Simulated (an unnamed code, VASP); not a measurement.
Two plane-wave programs on LiH

```
Li H
1.0
     1.98957   -1.98957    0.00000
     1.98957    0.00000   -1.98957
     8.24696    8.24696    8.24696
Li H
6 6
Cartesian
  4.9739 0.9948 2.9844
  2.9844 0.9948 0.9948
  6.9635 2.9844 2.9844
  10.9426 4.9739 4.9739
  6.9635 4.9739 4.9739
  2.9844 -0.9948 -0.9948
  4.9739 0.9948 0.9948
  0.9948 0.9948 0.9948
  4.9739 2.9844 2.9844
  8.9531 4.9739 4.9739
  8.9531 2.9844 2.9844
  8.9531 6.9635 6.9635
```

Alike in both runs: task single point; functional PBEsol; k mesh 9 × 9 × 2; occupations gaussian, width 0.05 eV; no spin polarisation.

|  | VASP | unnamed code |
| --- | --- | --- |
| version | VASP 6.6.1 | unnamed code |
| potentials or method | VASP PAW PBE potentials, release 64 (Li_sv, H) | scalar-relativistic, plane waves, PAW |
| plane-wave cutoff (eV) | 520 | 420 |
| valence electrons in the cell | 24 | 24 |

```tsv
	VASP	unnamed code	unnamed code less VASP
gap on the k mesh at the Fermi level (eV)	2.61	2.61	-0.002
least direct gap on the mesh (eV)	2.61	2.61	-0.002
rms of the force components (eV/Å)	0.202	0.201	-0.0008
```

VASP's potentials were made for PBE, not for PBEsol. Atom by atom the forces differ by 0.001 eV/Å (rms over components).

Noted on VASP's run: the cutoff is under 1.25 times that of the potentials, so the pressure is a little rough.

Time and hardware:

- unnamed code: 2.4 s of wall time on 2 threads of an Intel Xeon at 2.6 GHz (Ice Lake), started by `dft run input.yaml --threads 2 --pin off --max-ram 5120MiB --backend cpu --events-out ev --progress --plain --runs-dir out`.

Each run was timed once on a host shared with other jobs, which can slow it. A run may also have computed things that aren't shown. The unnamed code was a development build. These times show the scale of the cost.
